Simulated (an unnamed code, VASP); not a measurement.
Two plane-wave programs on BaLi2Pd

INCAR

```
PREC = Accurate ; ENCUT = 520
EDIFF = 1E-7 ; ISMEAR = 0
SIGMA = 0.1 ; LREAL = F
LASPH = T ; NELM = 100
ALGO = Fast ; ISIF = 2
LWAVE = F ; LCHARG = F
GGA = PE ; NBANDS = 21
```

Contents of KPOINTS:

```
regular mesh
0
Gamma
  6 6 6
```

File POSCAR:

```
BaLi2Pd
1.0
    1.8297822238      1.0564252595      6.4388648051
   -1.8297822238      1.0564252595      6.4388648051
    0.0000000000     -2.1128505190      6.4388648051
Ba Li Pd
1 2 1
Direct
    0.5000000000      0.5000000000      0.5000000000
    0.2220000000      0.2220000000      0.2220000000
    0.7780000000      0.7780000000      0.7780000000
    0.0000000000      0.0000000000      0.0000000000
```

Input for the unnamed code:

```yaml
crystal:
  lattice:
    - [1.8297822238, 1.0564252595, 6.4388648051]
    - [-1.8297822238, 1.0564252595, 6.4388648051]
    - [0.0, -2.112850519, 6.4388648051]
  atoms:
    - { symbol: Ba, position: [0.5, 0.5, 0.5] }
    - { symbol: Li, position: [0.222, 0.222, 0.222] }
    - { symbol: Li, position: [0.778, 0.778, 0.778] }
    - { symbol: Pd, position: [0.0, 0.0, 0.0] }
basis:
  ecutwfc: 420
kpoints:
  mp_grid: { grid: [6, 6, 6] }
hamiltonian:
  xc: pbe
scf:
  occupations: { method: gaussian, width: 0.1 }
  lower_state_search: "off"
output:
  forces: true
  stress: true
  eigenvalues: true
```

Alike in both runs: task single point; functional PBE; k mesh 6 × 6 × 6; occupations gaussian, width 0.1 eV; no spin polarisation.

|  | VASP | unnamed code |
| --- | --- | --- |
| version | VASP 6.6.1 | unnamed code |
| potentials or method | VASP PAW PBE potentials, release 64 (Ba_sv, Li_sv, Pd) | scalar-relativistic, plane waves, PAW |
| plane-wave cutoff (eV) | 520 | 420 |
| valence electrons in the cell | 26 | 34 |

```csv
,VASP,unnamed code,unnamed code less VASP
gap on the k mesh at the Fermi level (eV),none,none,-
rms of the force components (eV/Å),1.305,1.288,-0.0173
```

Atom by atom the forces differ by 0.017 eV/Å (rms over components). A gap of «none» marks a metal or a gap that the smearing closes. VASP's potentials hold 26 valence electrons a cell and the unnamed code's 34, so a difference there can come from the potentials and not from the codes.

Spin-orbit coupling is off throughout. Noted on VASP's run: the cutoff is under 1.25 times that of the potentials, so the pressure is a little rough.

Cost of the runs:

|  | unnamed code | VASP |
| --- | --- | --- |
| wall time | 2.9 s | not given |
| run on | 1 thread | 1 core |
| processor | Arm Neoverse V2 | Intel Xeon 8259CL |
| launch command | `dft run input.yaml --threads 1 --pin off --max-ram 2560MiB --backend cpu --events-out ev --progress --plain --runs-dir out` | `mpirun -np 1 vasp_std > vasp.out` |

Each run was timed once on a shared host, so it is rough. A run may also have computed things that aren't shown. The unnamed code was a development build.
